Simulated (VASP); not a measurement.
## TiSn11O24 (a cell with a defect): single point with PBE

System: TiSn11O24 (a cell with a defect).

```
CELL_PARAMETERS angstrom
4.73800 4.73800 0.00000
-4.73800 4.73800 0.00000
0.00000 0.00000 9.55950
ATOMIC_POSITIONS crystal
Ti 0.00000 0.00000 0.00000
Sn 0.00000 0.00000 0.33013
Sn 0.00000 0.00000 0.66987
Sn 0.50000 0.50000 0.00000
Sn 0.50000 0.50000 0.33291
Sn 0.50000 0.50000 0.66709
Sn 0.50000 0.00000 0.16404
Sn 0.50000 0.00000 0.50000
Sn 0.50000 0.00000 0.83596
Sn 0.00000 0.50000 0.16507
Sn 0.00000 0.50000 0.50000
Sn 0.00000 0.50000 0.83493
O 0.29775 0.00000 0.00000
O 0.30536 0.00000 0.33206
O 0.30536 0.00000 0.66794
O 0.80419 0.50000 0.00000
O 0.80594 0.50000 0.33221
O 0.80594 0.50000 0.66779
O 0.50000 0.30520 0.16637
O 0.50000 0.30555 0.50000
O 0.50000 0.30520 0.83363
O 0.00000 0.80990 0.15765
O 0.00000 0.80612 0.50000
O 0.00000 0.80990 0.84235
O 0.70225 0.00000 0.00000
O 0.69464 0.00000 0.33206
O 0.69464 0.00000 0.66794
O 0.19581 0.50000 0.00000
O 0.19406 0.50000 0.33221
O 0.19406 0.50000 0.66779
O 0.50000 0.69480 0.16637
O 0.50000 0.69445 0.50000
O 0.50000 0.69480 0.83363
O 0.00000 0.19010 0.15765
O 0.00000 0.19388 0.50000
O 0.00000 0.19010 0.84235
```

```
Program                : VASP 6.6.1
Task                   : single point
Functional             : PBE
Potentials or basis    : VASP PAW PBE potentials, release 64 (Ti_sv, Sn_d, O)
Cutoff                 : 520 eV
k mesh                 : 3 × 3 × 2
Occupations            : fermi-dirac, width 0.01 eV
Spin                   : no spin polarisation
Dipole correction      : no
Further INCAR settings : LREAL = Auto; ALGO = Normal; EDIFF = 1e-06; NBANDS = 179
```

```json
{"Pressure": "8.6 GPa", "Largest force": "0.020 eV/Å", "Band gap on the k mesh": "1.46 eV"}
```

Forces on the atoms (eV/Å):
```
Ti   0.000  0.000  0.000
Sn   0.000  0.000  0.002
Sn   0.000  0.000 -0.002
Sn   0.000  0.000  0.000
Sn   0.000  0.000  0.003
Sn   0.000  0.000 -0.003
Sn   0.000  0.000 -0.007
Sn   0.000  0.000  0.000
Sn   0.000  0.000  0.007
Sn   0.000  0.000 -0.011
Sn   0.000  0.000  0.000
Sn   0.000  0.000  0.011
O   -0.010 -0.010  0.000
O   -0.011 -0.011 -0.001
O   -0.011 -0.011  0.001
O   -0.014 -0.014  0.000
O   -0.011 -0.011 -0.003
O   -0.011 -0.011  0.003
O    0.014 -0.014  0.002
O    0.011 -0.011  0.000
O    0.014 -0.014 -0.002
O    0.009 -0.009 -0.003
O    0.010 -0.010  0.000
O    0.009 -0.009  0.003
O    0.010  0.010  0.000
O    0.011  0.011 -0.001
O    0.011  0.011  0.001
O    0.014  0.014  0.000
O    0.011  0.011 -0.003
O    0.011  0.011  0.003
O   -0.014  0.014  0.002
O   -0.011  0.011  0.000
O   -0.014  0.014 -0.002
O   -0.009  0.009 -0.003
O   -0.010  0.010  0.000
O   -0.009  0.009  0.003
```

Stress tensor (GPa, compression positive):
```
 8.14 -0.10  0.00
-0.10  8.14  0.00
 0.00  0.00  9.38
```

Levels at points of the mesh, in eV from the valence-band top:
```csv
k point,band 151,band 152,band 153,band 154,band 155,band 156,band 157,band 158,band 159,band 160
"(0.00, 0.00, 0.00)",-0.79,-0.73,-0.72,-0.68,0.00,1.46,2.37,3.16,3.25,3.91
"(0.00, 0.00, 0.50)",-0.80,-0.68,-0.63,-0.30,-0.16,2.43,2.62,3.02,3.15,3.25
```

Wall time 18 min on 1 thread of Oxide Virtual Turin-like Processor (shared host), peak memory 0.63 GiB.

Caveat: spin-orbit coupling is left out, which moves the levels of the heavy elements.
